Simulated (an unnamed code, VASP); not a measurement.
Ge in VASP and in the unnamed code

INCAR

```
SYSTEM = Ge
  ALGO = Normal
  EDIFF = 1E-7
  ENCUT = 520
  ISIF = 2
  ISMEAR = 0
  LASPH = .True.
  LCHARG = .False.
  LREAL = .False.
  LWAVE = .False.
  NBANDS = 66
  NELM = 60
  PREC = Accurate
  SIGMA = 0.1
```

KPOINTS

```
k-points
0
Gamma
  6 6 2
  0 0 0
```

Contents of POSCAR:

```
Ge
1.0
    4.0031158800      0.0000000000      0.0000000000
   -2.0015579400      3.4668000500      0.0000000000
    0.0000000000      0.0000000000     13.1567068600
Ge
8
Direct
    0.0000000000      0.0000000000      0.4068511600
    0.0000000000      0.0000000000      0.5931488400
    0.0000000000      0.0000000000      0.9068511600
    0.0000000000      0.0000000000      0.0931488400
    0.3333333300      0.6666666700      0.3440584300
    0.6666666700      0.3333333300      0.6559415700
    0.6666666700      0.3333333300      0.8440584300
    0.3333333300      0.6666666700      0.1559415700
```

Input for the unnamed code:

```yaml
crystal:
  lattice:
    - [4.00311588, 0.0, 0.0]
    - [-2.00155794, 3.46680005, 0.0]
    - [0.0, 0.0, 13.15670686]
  atoms:
    - { symbol: Ge, position: [0.0, 0.0, 0.40685116] }
    - { symbol: Ge, position: [0.0, 0.0, 0.59314884] }
    - { symbol: Ge, position: [0.0, 0.0, 0.90685116] }
    - { symbol: Ge, position: [0.0, 0.0, 0.09314884] }
    - { symbol: Ge, position: [0.33333333, 0.66666667, 0.34405843] }
    - { symbol: Ge, position: [0.66666667, 0.33333333, 0.65594157] }
    - { symbol: Ge, position: [0.66666667, 0.33333333, 0.84405843] }
    - { symbol: Ge, position: [0.33333333, 0.66666667, 0.15594157] }
basis:
  ecutwfc: 420
kpoints:
  mp_grid: { grid: [6, 6, 2] }
hamiltonian:
  xc: lda
  pseudopotentials: { kind: paw, paw: { folder: soft_1 } }
scf:
  occupations: { method: gaussian, width: 0.1 }
output:
  forces: true
  stress: true
  eigenvalues: true
```

Alike in both runs: task single point; functional LDA; k mesh 6 × 6 × 2; occupations gaussian, width 0.1 eV; no spin polarisation.

|  | VASP | unnamed code |
| --- | --- | --- |
| version | VASP 6.6.1 | unnamed code |
| potentials or method | VASP PAW LDA potentials, release 64 (Ge_d), cutoff 520 eV | scalar-relativistic, plane waves, PAW |
| valence electrons in the cell | 112 | 112 |

VASP gave:

| Item | Value |
| --- | --- |
| gap on the k mesh at the Fermi level (eV) | 0.08 |
| least direct gap on the mesh (eV) | 0.08 |
| pressure (GPa) | -1.7 |
| traceless stress, the component that is largest in VASP (GPa) | -0.38 |
| rms of the force components (eV/Å) | 0.009 |

What did the unnamed code give for the same quantities?

gap on the k mesh at the Fermi level (eV): 0.09; least direct gap on the mesh (eV): 0.09; pressure (GPa): -1.8; traceless stress, the component that is largest in VASP (GPa): -0.40; rms of the force components (eV/Å): 0.009.

LDA's correlation is that of Perdew and Zunger in VASP and of Perdew and Wang (1992) in the unnamed code. Atom by atom the forces differ by 0.001 eV/Å (rms over components).

Cost of the runs:

- unnamed code: 1.4 s of wall time on 8 threads of an Intel Xeon Platinum 8259CL (Skylake/Cascade Lake), started by `dft run input.yaml --threads 8 --pin off --max-ram 24576MiB --backend cpu --events-out ev --progress --plain --runs-dir out`.

Each run was timed once on a shared host, so it is rough. A time includes anything else that the run computed. The unnamed code was a development build. These times show the scale of the cost.
